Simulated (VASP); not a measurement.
# Sn in VASP: further runs

Runs on Sn. Level: PBEsol. Tasks: single point, relaxation of shape and atoms at fixed volume.

Everything below comes from runs of VASP 6.6.1. Logs are shortened: lines on timing, memory, paths and dates and some standing lists are left out, and cuts for length are marked.

**1. The cell of the first run**

The typed cell holds 1 atom: a = 3.313 Å, b = 3.313 Å, c = 3.313 Å, α = 115.45°, β = 115.44°, γ = 98.09°.

**2. Single point, PBEsol (27.20 Å³/atom)**

Contents of INCAR:

```
SYSTEM = Sn
ALGO     = Fast           ! electronic algorithm
EDIFF    = 1E-6           ! SCF threshold, eV
ENCUT    = 520            ! plane-wave cutoff, eV
GGA      = PS             ! functional
ISIF     = 2              ! what is computed and relaxed
ISMEAR   = 0              ! smearing method
LASPH    = .True.         ! aspherical terms in the spheres
LCHARG   = .True.         ! write CHGCAR
LELF     = .True.         ! ELF
LREAL    = .False.        ! projectors in reciprocal space
LVHAR    = .True.       
LWAVE    = .False.        ! write WAVECAR
NBANDS   = 13             ! bands
NELM     = 80             ! most SCF steps
PREC     = Accurate       ! precision mode
SIGMA    = 0.1            ! smearing width, eV
```

Contents of KPOINTS:

```
k-points
0
Gamma
  16 16 16
  0 0 0
```

Contents of POSCAR:

```
Sn
1.0
   -1.7693161431      1.7695103831      2.1716450791
    1.7693161431     -1.7695103831      2.1716450791
    1.7693161431      1.7695103831     -2.1716450791
Sn
1
Direct
    0.0000000000      0.0000000000      0.0000000000
```

Potentials or basis: VASP PAW PBE potentials, release 64 (Sn_d).

Command:

```
> cat potpaw_PBE.64/Sn_d/POTCAR > POTCAR
> mpirun -np 1 vasp_std > vasp.out
```

OUTCAR:

```text
SYSTEM = Sn
   EDIFF = 1E-6
   ENCUT = 520
   GGA = PS
   ISIF = 2
   ISMEAR = 0
   LASPH = .True.
   LREAL = .False.
   NELM = 80
   PREC = Accurate

 ion  position               nearest neighbor table
   1  0.000  0.000  0.000-

  LATTYP: Found a body centered orthorhombic cell.
 ALAT       =     3.5386322862
 B/A-ratio  =     1.0001097825
 C/A-ratio  =     1.2273923389

  Lattice vectors:

 A1 = (  -1.7693161431,   1.7695103831,   2.1716450791)
 A2 = (   1.7693161431,  -1.7695103831,   2.1716450791)
 A3 = (   1.7693161431,   1.7695103831,  -2.1716450791)

Analysis of symmetry for initial positions (statically):
=====================================================================
 Subroutine PRICEL returns:
 Original cell was already a primitive cell.

 Routine SETGRP: Setting up the symmetry group for a
 body centered orthorhombic supercell.

 Subroutine GETGRP returns: Found  8 space group operations
 (whereof  8 operations were pure point group operations)
 out of a pool of  8 trial point group operations.

The static configuration has the point symmetry D_2h.

Analysis of symmetry for dynamics (positions and initial velocities):
=====================================================================
 Subroutine PRICEL returns:
 Original cell was already a primitive cell.

 Routine SETGRP: Setting up the symmetry group for a
 body centered orthorhombic supercell.

 Subroutine GETGRP returns: Found  8 space group operations
 (whereof  8 operations were pure point group operations)
 out of a pool of  8 trial point group operations.

The dynamic configuration has the point symmetry D_2h.

 Subroutine INISYM returns: Found  8 space group operations
 (whereof  8 operations are pure point group operations),
 and found     1 'primitive' translations

----------------------------------------------------------------------------------------

                                     Primitive cell

  volume of cell :      27.1961

  direct lattice vectors                    reciprocal lattice vectors
    -1.769316143  1.769510383  2.171645079     0.000000000  0.282564038  0.230240201
     1.769316143 -1.769510383  2.171645079     0.282595059  0.000000000  0.230240201
     1.769316143  1.769510383 -2.171645079     0.282595059  0.282564038  0.000000000

  length of vectors
     3.313259567  3.313259567  3.313259567     0.364490036  0.364514084  0.399627831

  position of ions in fractional coordinates (direct lattice)
     0.000000000  0.000000000  0.000000000

  ion indices of the primitive-cell ions
   primitive index   ion index
                 1           1

----------------------------------------------------------------------------------------

 KPOINTS: k-points

Automatic generation of k-mesh.
 Grid dimensions read from file:
 generate k-points for:   16   16   16

 Generating k-lattice:

  Cartesian coordinates                     Fractional coordinates (reciprocal lattice)
     0.000000000  0.017660252  0.014390013     0.062500000  0.000000000  0.000000000
     0.017662191  0.000000000  0.014390013     0.000000000  0.062500000  0.000000000
     0.017662191  0.017660252  0.000000000     0.000000000  0.000000000  0.062500000

  Length of vectors
     0.022780627  0.022782130  0.024976739

  Shift w.r.t. Gamma in fractional coordinates (k-lattice)
     0.000000000  0.000000000  0.000000000

 Subroutine IBZKPT returns following result:
 ===========================================

 Found    621 irreducible k-points:

 Following reciprocal coordinates:
            Coordinates               Weight
  0.000000  0.000000  0.000000      1.000000
  0.062500  0.000000 -0.000000      4.000000
  0.125000  0.000000 -0.000000      4.000000
  0.187500  0.000000 -0.000000      4.000000
  0.250000  0.000000 -0.000000      4.000000
  0.312500  0.000000 -0.000000      4.000000
[... 16 lines left out ...]
 -0.187500  0.062500  0.000000      8.000000
 -0.125000  0.062500  0.000000      8.000000
 [... further k-points ...]
   k-points           NKPTS =    621   k-points in BZ     NKDIM =    621   number of bands    NBANDS=     13
   number of dos      NEDOS =    301   number of ions     NIONS =      1
   total plane-waves  NPLWV =  21952
   dimension x,y,z NGX =    28 NGY =   28 NGZ =   28
   dimension x,y,z NGXF=    56 NGYF=   56 NGZF=   56
   ions per type =               1
   NGX,Y,Z   is equivalent  to a cutoff of  14.05, 14.05, 14.05 a.u.
   NGXF,Y,Z  is equivalent  to a cutoff of  28.10, 28.10, 28.10 a.u.
 SYSTEM =  Sn
   PREC   = accura    normal or accurate (medium, high low for compatibility)
   ISTART =      0    job   : 0-new  1-cont  2-samecut
   ICHARG =      2    charge: 1-file 2-atom 10-const
   ISPIN  =      1    spin polarized calculation?
   LNONCOLLINEAR =      F non collinear calculations
   LSORBIT =      F    spin-orbit coupling
   LASPH  =      T    aspherical Exc in radial PAW
   ENCUT  =  520.0 eV  38.22 Ry    6.18 a.u.   6.16  6.16  6.16*2*pi/ulx,y,z
   NELM   =     80;   NELMIN=  2; NELMDL= -5     # of ELM steps
   EDIFF  = 0.1E-05   stopping-criterion for ELM
   LREAL  =      F    real-space projection
   EDIFFG = 0.1E-04   stopping-criterion for IOM
   NSW    =      0    number of steps for IOM
   IBRION =     -1    ionic relax: 0-MD 1-quasi-New 2-CG
   NFREE  =      0    steps in history (QN), initial steepest desc. (CG)
   ISIF   =      2    stress and relaxation
   ISYM   =      2    0-nonsym 1-usesym 2-fastsym
   POTIM  = 0.5000    time-step for ionic-motion
   TEBEG  =    0.0;   TEEND  =   0.0 temperature during run
   PSTRESS=    0.0 pullay stress
   NELECT =      14.0000    total number of electrons
   NUPDOWN=      -1.0000    fix difference up-down
   EMIN   =  10.00;   EMAX   =-10.00  energy-range for DOS
   EFERMI =   0.00;   METHOD = LEGACY
   ISMEAR =     0;   SIGMA  =   0.10  broadening in eV -4-tet -1-fermi 0-gaus
   EFERMI_NEDOS =   21; number of points for ismear=-14 and -15
   IALGO  =     68    algorithm
   IMIX   =      4    mixing-type and parameters
     AMIX     =   0.40;   BMIX     =  1.00
     AMIX_MAG =   1.60;   BMIX_MAG =  1.00
  volume/ion in A,a.u.               =      27.20       183.53
  Fermi-wavevector in a.u.,A,eV,Ry     =   1.312044  2.479404 23.421876  1.721459
  Thomas-Fermi vector in A             =   2.442464
   LORBIT       =      0    0 simple, 1 ext, 2 COOP (PROOUT), +10 PAW based schemes
   GGA     = PS    functional components
   LHFCALC =     F    Hartree Fock is set to
   AEXX    =    0.0000 exact exchange contribution
   IVDW    =     0    specifies the selected vdW correction
   LEPSILON=     F    determine dielectric tensor
   LRPA    =     F    only Hartree local field effects (RPA)
 non-spin polarized calculation
 RMM-DIIS sequential band-by-band and
 Gauss-broadening in eV      SIGMA  =   0.10
  energy-cutoff  :      520.00
  volume of cell :       27.20
 maximum number of plane-waves:       754
 NGX is ok and might be reduce to    28

 number of electron      14.0000006 magnetization

 Free energy of the ion-electron system (eV)
  ---------------------------------------------------
  ext. energy  EPLUGINS =         0.00000000
  ---------------------------------------------------
  free energy    TOTEN  =        -4.23486492 eV

  energy without entropy =       -4.23248223  energy(sigma->0) =       -4.23367357

 E-fermi :   7.9273     XC(G=0): -10.4998

 val. band max:        7.9064542583   @ k =  -0.4375   0.1875   0.1250
 cond. band min:       7.9331531256   @ k =   0.5000   0.5000   0.1875
 fundamental gap:      0.0266988672
 Fermi energy:         7.9272638257

 k-point     1 :       0.0000    0.0000    0.0000
  band No.  band energies     occupation
      1     -13.5077      2.00000
      2     -13.5077      2.00000
      3     -13.4554      2.00000
      4     -13.4292      2.00000
      5     -13.3657      2.00000
      6      -3.1754      2.00000
      7      15.5191      0.00000
      8      15.7940      0.00000
      9      15.7960      0.00000
     10      18.8225      0.00000
     11      19.8252      0.00000
     12      19.8278      0.00000
     13      20.4020      0.00000

 k-point     2 :       0.0625    0.0000   -0.0000
  band No.  band energies     occupation
      1     -13.5052      2.00000
      2     -13.5041      2.00000
      3     -13.4538      2.00000
      4     -13.4289      2.00000
      5     -13.3670      2.00000
      6      -3.0943      2.00000
      7      14.7807      0.00000
      8      15.5701      0.00000
      9      15.5753      0.00000
     10      18.3446      0.00000
     11      20.0581      0.00000
     12      20.2693      0.00000
     13      21.1090      0.00000

 k-point     3 :       0.1250    0.0000   -0.0000
  band No.  band energies     occupation
      1     -13.4987      2.00000
      2     -13.4976      2.00000
      3     -13.4457      2.00000
      4     -13.4279      2.00000
      5     -13.3703      2.00000
      6      -2.8507      2.00000
      7      12.9649      0.00000
      8      15.0422      0.00000
      9      15.3703      0.00000
     10      18.0128      0.00000
     11      20.0228      0.00000
     12      20.3738      0.00000
     13      20.9055      0.00000
[... 305 lines left out ...]
 k-point    23 :      -0.1875    0.0625    0.0000
  band No.  band energies     occupation
      1     -13.5057      2.00000
      2     -13.4851      2.00000
      3     -13.4377      2.00000
      4     -13.4212      2.00000
      5     -13.3698      2.00000
      6      -2.5573      2.00000
      7      11.7835      0.00000
      8      14.3364      0.00000
      9      14.8742      0.00000
     10      17.8566      0.00000
     11      18.7680      0.00000
     12      20.4904      0.00000
     13      20.8975      0.00000

 k-point    24 :      -0.1250    0.0625    0.0000
  band No.  band energies     occupation
      1     -13.5101      2.00000
      2     -13.4901      2.00000
      3     -13.4523      2.00000
      4     -13.4233      2.00000
      5     -13.3679      2.00000
      6      -2.8989      2.00000
      7      13.7120      0.00000
      8      14.8586      0.00000
      9      15.2219      0.00000
     10      17.8784      0.00000
     11      19.3364      0.00000
     12      20.5123      0.00000
     13      21.0382      0.00000

 [... further k-points ...]

------------------------ aborting loop because EDIFF is reached ----------------------------------------

  FORCE on cell =-STRESS in cart. coord.  units (eV):
  Direction    XX          YY          ZZ          XY          YZ          ZX
  --------------------------------------------------------------------------------------
  -------------------------------------------------------------------------------------
  Total       -0.2640759     -0.2649721     -0.2464337      0.0000000      0.0000000      0.0000000
  in kB      -15.5572180    -15.6100130    -14.5178799      0.0000000      0.0000000      0.0000000
  external PRESSURE =     -15.2283703 kB  Pullay stress =       0.0000000 kB

 VOLUME and BASIS-vectors are now :
 -----------------------------------------------------------------------------
  energy-cutoff  :      520.00
  volume of cell :       27.20
      direct lattice vectors                 reciprocal lattice vectors
    -1.769316143  1.769510383  2.171645079     0.000000000  0.282564038  0.230240201
     1.769316143 -1.769510383  2.171645079     0.282595059  0.000000000  0.230240201
     1.769316143  1.769510383 -2.171645079     0.282595059  0.282564038  0.000000000

 POSITION                                       TOTAL-FORCE (eV/Angst)
 -----------------------------------------------------------------------------------
      0.00000      0.00000      0.00000        -0.000000      0.000000      0.000000
 -----------------------------------------------------------------------------------
    total drift:                               -0.000000     -0.000000     -0.000000

  FREE ENERGIE OF THE ION-ELECTRON SYSTEM (eV)
  ---------------------------------------------------
  free  energy   TOTEN  =        -4.2348649195 eV

  energy  without entropy=       -4.2324822267  energy(sigma->0) =       -4.23367357
```

It took 4.4 min on 1 thread of Intel Xeon Platinum 8259CL at 2.50GHz (Skylake/Cascade Lake), shared host; peak memory 0.32 GiB.

Results:

* Free energy: -4.2349 eV
* Pressure: -1.5 GPa
* Band gap on the k mesh: zero (bands 7 and 8 overlap by 9.83 eV)

Stress tensor (GPa, compression positive):
```
-1.56  0.00  0.00
 0.00 -1.56  0.00
 0.00  0.00 -1.45
```

Caveat: the PAW data sets were made with another functional, which shifts forces and pressure a little; spin-orbit coupling is left out, which moves the levels of the heavy elements.

**3. Single point, PBEsol (27.99 Å³/atom)**

This run uses another cell than the first one, of 27.99 Å³/atom.

Contents of INCAR:

```
SYSTEM = Sn
PREC = Accurate
ENCUT = 520
EDIFF = 1E-6
ISMEAR = 0
SIGMA = 0.1
LREAL = .FALSE.
LASPH = .TRUE.
NELM = 80
ALGO = Fast
ISIF = 2
LWAVE = .FALSE.
LCHARG = .FALSE.
GGA = PS
NBANDS = 13
```

Contents of KPOINTS:

```
regular mesh
0
G
  16 16 16
  0 0 0
```

Contents of POSCAR:

```
Sn
1.0
   -1.7847907545      1.7848896564      2.1964299838
    1.7847907545     -1.7848896564      2.1964299838
    1.7847907545      1.7848896564     -2.1964299838
Sn
1
Direct
    0.0000000000      0.0000000000      0.0000000000
```

Potentials or basis: VASP PAW PBE potentials, release 64 (Sn_d).

Command:

```
> cat potpaw_PBE.64/Sn_d/POTCAR > POTCAR
> mpirun -np 1 vasp_std > vasp.out
```

It took 5 min on 1 thread of Intel Xeon Platinum 8259CL at 2.50GHz (Skylake/Cascade Lake), shared host; peak memory 0.32 GiB.

Results (log left out):

```
Free energy            : -4.2242 eV
Pressure               : -2.8 GPa
Band gap on the k mesh : zero (bands 7 and 8 overlap by 9.51 eV)
```

Stress tensor (GPa, compression positive):
```
-2.84  0.00  0.00
 0.00 -2.84  0.00
 0.00  0.00 -2.71
```

Levels at points of the mesh, in eV from the Fermi level:
```
           k point  band 5  band 6  band 7  band 8  band 9  band 10
(0.00, 0.00, 0.00)  -21.30  -10.90    7.36    7.61    7.61    10.84
(0.50, 0.00, 0.00)  -21.24   -6.68   -4.43    4.60    6.17     9.04
(0.00, 0.50, 0.00)  -21.24   -6.68   -4.43    4.60    6.17     9.04
(0.50, 0.50, 0.00)  -21.22   -5.53   -3.85    2.34    3.21     6.11
(0.50, 0.50, 0.50)  -21.23   -3.65   -2.53    0.95    0.95     4.19
```

Caveat: the PAW data sets were made with another functional, which shifts forces and pressure a little; spin-orbit coupling is left out, which moves the levels of the heavy elements.

**4. Relaxation of shape and atoms at fixed volume, PBEsol (24.82 Å³/atom)**

This run uses another cell than the first one, of 24.82 Å³/atom.

Contents of INCAR:

```
SYSTEM = Sn
PREC = Accurate
ENCUT = 600
EDIFF = 1E-6
ISMEAR = 0
SIGMA = 0.1
LREAL = .FALSE.
LASPH = .TRUE.
NELM = 60
ALGO = Fast
ISIF = 4
LWAVE = .FALSE.
LCHARG = .FALSE.
GGA = PS
IBRION = 2
NSW = 50
EDIFFG = -0.01
```

Contents of KPOINTS:

```
Automatic mesh
0
G
  16 16 16
  0 0 0
```

Contents of POSCAR:

```
Sn
1.0
   -1.7251478188      1.7251507718      2.0848972774
    1.7251478188     -1.7251507718      2.0848972774
    1.7251478188      1.7251507718     -2.0848972774
Sn
1
Direct
    0.0000000000      0.0000000000      0.0000000000
```

Command:

```
> cat potpaw_PBE.64/Sn_d/POTCAR > POTCAR
> mpirun -np 1 vasp_std > vasp.out
```

Wall time 3.3 min (1 thread of Intel Xeon Platinum 8259CL at 2.50GHz (Skylake/Cascade Lake), shared host); peak memory 0.25 GiB.

Results (log left out):

| Quantity | Value |
| --- | --- |
| Free energy | -4.2211 eV |
| Energy gained by relaxing | 0.1 meV/atom |
| Ionic steps | 3 |
| Pressure after relaxing | 3.8 GPa |
| Band gap on the k mesh | zero (bands 7 and 8 overlap by 10.90 eV) |

Stress tensor (GPa, compression positive):
```
3.87 0.00 0.00
0.00 3.87 0.00
0.00 0.00 3.78
```

Final structure:
```yaml
crystal:
  lattice:
    - [-1.72873, 1.72873, 2.07627]
    - [1.72873, -1.72873, 2.07627]
    - [1.72873, 1.72873, -2.07627]
  atoms:
    - { symbol: Sn, position: [0.00000, 0.00000, 0.00000] }
```

Levels at points of the mesh, in eV from the Fermi level:
```tsv
k point	band 4	band 5	band 6	band 7	band 8	band 9	band 10	band 11
(0.00, 0.00, 0.00)	-21.41	-21.33	-11.83	8.34	8.70	8.70	11.06	12.55
(0.50, 0.00, 0.00)	-21.32	-21.26	-6.86	-5.09	4.97	6.72	9.69	9.78
(0.50, 0.50, 0.00)	-21.30	-21.23	-5.65	-4.51	2.64	3.66	6.78	6.86
(0.50, 0.50, 0.50)	-21.25	-21.25	-3.02	-2.72	0.75	0.75	4.17	4.83
```

Caveat: the PAW data sets were made with another functional, which shifts forces and pressure a little; spin-orbit coupling is left out, which moves the levels of the heavy elements.

**5. The runs side by side**

| task | cell | cutoff (eV) | gap on the mesh (eV) | pressure (GPa) |
| --- | --- | --- | --- | --- |
| single point | a = 3.313 Å, angles 115.4, 115.4, 98.1°, 1 atom | 520 | none | -1.5 |
| single point | a = 3.346 Å, angles 115.5, 115.5, 97.9°, 1 atom | 520 | none | -2.8 |
| relaxation of shape and atoms at fixed volume | relaxed from a = 3.209 Å, angles 115.0, 115.0, 99.0°, 1 atom | 600 | none | 3.8 |

Alike in all rows: level PBEsol; potentials or basis VASP PAW PBE potentials, release 64 (Sn_d); no spin polarisation; k mesh 16 × 16 × 16; smearing gaussian 0.1 eV.

Caveats: the PAW data sets were made with another functional, which shifts forces and pressure a little; spin-orbit coupling is left out, which moves the levels of the heavy elements.

Absolute energies hang on the potentials; compare differences alone.

The gap in the log of VASP goes by the Fermi energy; the results here count the filled bands.